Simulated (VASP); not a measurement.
# As (R-3m) in VASP: further runs, part 2 of 2

VASP 6.6.1. Earlier steps stand in the parts before.

## Step 5: Single point, PBE+D3(BJ)

This run uses another cell than the first one, of 20.90 Å³/atom, 1.036 times its volume.

The input, INCAR:

```
PREC = Accurate
ENCUT = 520
EDIFF = 1E-6
ISMEAR = -1
SIGMA = 0.05
LREAL = F
LASPH = T
NELM = 80
ALGO = Normal
ISIF = 2
LWAVE = F
LCHARG = F
GGA = PE
IVDW = 12
NBANDS = 12
```

The input, KPOINTS:

```
regular mesh
0
Gamma
  9 9 9
```

The input, POSCAR:

```
As
1.0
    1.8926420653      1.0927174059      3.3685585402
   -1.8926420653      1.0927174059      3.3685585402
    0.0000000000     -2.1854348118      3.3685585402
As
2
Direct
    0.2301515075      0.2301515075      0.2301515075
    0.7698484925      0.7698484925      0.7698484925
```

Potentials or basis: VASP PAW PBE potentials, release 64 (As).

Command:

```
$ cat potpaw_PBE.64/As/POTCAR > POTCAR
$ mpirun -np 1 vasp_std > vasp.out
```

OUTCAR:

```text
PREC = Accurate
   ENCUT = 520
   EDIFF = 1E-6
   ISMEAR = -1
   LREAL = F
   LASPH = T
   NELM = 80
   ISIF = 2
   GGA = PE
   IVDW = 12
 IVDW          = 12

 ion  position               nearest neighbor table
   1  0.230  0.230  0.230-   2 2.53   2 2.53   2 2.53
   2  0.770  0.770  0.770-   1 2.53   1 2.53   1 2.53

  LATTYP: Found a trigonal (rhomboedric) cell.
 ALAT       =     4.0153844094
 COS(alpha) =     0.5556627575

  Lattice vectors:

 A1 = (   1.8926420653,   1.0927174059,   3.3685585402)
 A2 = (  -1.8926420653,   1.0927174059,   3.3685585402)
 A3 = (   0.0000000000,  -2.1854348118,   3.3685585402)

Analysis of symmetry for initial positions (statically):
=====================================================================
 Subroutine PRICEL returns:
 Original cell was already a primitive cell.

 Routine SETGRP: Setting up the symmetry group for a
 trigonal (rhombohedral) supercell.

 Subroutine GETGRP returns: Found 12 space group operations
 (whereof 12 operations were pure point group operations)
 out of a pool of 12 trial point group operations.
[... 174 lines left out ...]
      3       3.3679      2.00000
      4       3.6570      2.00000
      5       3.6570      2.00000
      6       7.8389      0.00000
      7       8.8667      0.00000
      8       8.8667      0.00000
      9      12.2404      0.00000
     10      12.2404      0.00000
     11      12.6584      0.00000
     12      14.2722      0.00000
[... 331 lines left out ...]
 k-point    24 :       0.4444    0.4444    0.0000
  band No.  band energies     occupation
      1      -6.6947      2.00000
      2      -3.6393      2.00000
      3      -0.3999      2.00000
      4       1.4757      2.00000
      5       1.5002      2.00000
      6       7.3908      0.00000
      7      11.3568      0.00000
      8      12.3836      0.00000
      9      12.9481      0.00000
     10      16.2717      0.00000
     11      17.7134      0.00000
     12      19.2289      0.00000

 [... further k-points ...]

------------------------ aborting loop because EDIFF is reached ----------------------------------------

 Edisp (eV)   -0.86593

 E8    (eV) :    -0.3669

  FORCE on cell =-STRESS in cart. coord.  units (eV):
  Direction    XX          YY          ZZ          XY          YZ          ZX
  --------------------------------------------------------------------------------------
  -------------------------------------------------------------------------------------
  Total       0.08764     0.08764     0.05862     0.00000    -0.00000     0.00000
  in kB       3.35927     3.35927     2.24683     0.00000    -0.00000     0.00000
  external pressure =        2.99 kB  Pullay stress =        0.00 kB

 VOLUME and BASIS-vectors are now :
 -----------------------------------------------------------------------------
  energy-cutoff  :      520.00
  volume of cell :       41.80
      direct lattice vectors                 reciprocal lattice vectors
     1.892642065  1.092717406  3.368558540     0.264180961  0.152524949  0.098954294
    -1.892642065  1.092717406  3.368558540    -0.264180961  0.152524949  0.098954294
     0.000000000 -2.185434812  3.368558540     0.000000000 -0.305049898  0.098954294

 POSITION                                       TOTAL-FORCE (eV/Angst)
 -----------------------------------------------------------------------------------
      0.00000      0.00000      2.32584         0.000000     -0.000000      0.051571
      0.00000      0.00000      7.77984         0.000000      0.000000     -0.051571
 -----------------------------------------------------------------------------------
    total drift:                               -0.000000     -0.000000      0.000000

  FREE ENERGIE OF THE ION-ELECTRON SYSTEM (eV)
  ---------------------------------------------------
  free  energy   TOTEN  =       -10.1856379182 eV

  energy  without entropy=      -10.1843356763  energy(sigma->0) =      -10.18498680
```

OSZICAR:

```text
N       E                     dE             d eps       ncg     rms          rms(c)
DAV:   1     0.289167489931E+02    0.28917E+02   -0.42110E+03  2040   0.696E+02
DAV:   2    -0.773006310571E+01   -0.36647E+02   -0.35039E+02  2712   0.113E+02
DAV:   3    -0.932257812941E+01   -0.15925E+01   -0.15869E+01  2600   0.236E+01
DAV:   4    -0.932988943932E+01   -0.73113E-02   -0.73105E-02  2280   0.181E+00
DAV:   5    -0.932990646385E+01   -0.17025E-04   -0.17024E-04  2572   0.957E-02    0.331E+00
DAV:   6    -0.932306100562E+01    0.68455E-02   -0.38159E-03  2268   0.400E-01    0.199E+00
DAV:   7    -0.931954476177E+01    0.35162E-02   -0.89717E-03  2340   0.626E-01    0.892E-02
DAV:   8    -0.931967055230E+01   -0.12579E-03   -0.24201E-04  2496   0.941E-02    0.292E-02
DAV:   9    -0.931970996601E+01   -0.39414E-04   -0.47748E-05  2352   0.451E-02    0.950E-03
DAV:  10    -0.931970950185E+01    0.46416E-06   -0.30790E-06  2456   0.974E-03
   1 F= -.10185638E+02 E0= -.10184987E+02  d E =-.130224E-02
```

stdout:

```text
POSCAR found type information on POSCAR As
 POSCAR found :  1 types and       2 ions
 scaLAPACK will be used
 LDA part: xc-table for (Slater+PW92), standard interpolation
 POSCAR, INCAR and KPOINTS ok, starting setup
 FFT: planning ... GRIDC
 FFT: planning ... GRID_SOFT
 FFT: planning ... GRID
 WAVECAR not read
 entering main loop
```

Run time: 18 s. Hardware: 1 thread of AMD EPYC 9R45 (Zen 5), shared host; peak memory 0.16 GiB.

What came out:

| Property | Result |
| --- | --- |
| Free energy | -10.1856 eV |
| Pressure | 0.3 GPa |
| Largest force | 0.052 eV/Å |
| Band gap on the k mesh | 0.09 eV, indirect (least direct gap 0.60 eV) |
| Dispersion energy per atom | -0.433 eV |

Forces on the atoms (eV/Å):
```
As   0.000  0.000  0.052
As   0.000  0.000 -0.052
```

## Step 6: The runs side by side

```csv
level,cell,gap on the mesh (eV),pressure (GPa),largest force (eV/Å)
PBEsol+D4,"a = 3.946 Å, angles 56.9°, 2 atoms",0.04,0.4,0.06
revPBE+D3(BJ),"a = 3.940 Å, angles 57.0°, 2 atoms",-,0.3,0.04
revPBE+D4,"a = 3.952 Å, angles 56.9°, 2 atoms",0.04,0.3,0.04
PBE+D3(BJ),"a = 4.015 Å, angles 56.2°, 2 atoms",0.09,0.3,0.05
```

Alike in all rows: task single point; potentials or basis VASP PAW PBE potentials, release 64 (As); no spin polarisation; k mesh 9 × 9 × 9; cutoff (eV) 520; smearing fermi-dirac 0.05 eV.

Caveats: the PAW data sets were made with another functional, which shifts forces and pressure a little (some runs); pairwise dispersion overbinds metals, which lowers pressure and volume (some runs).

Absolute energies hang on the potentials; compare differences alone.
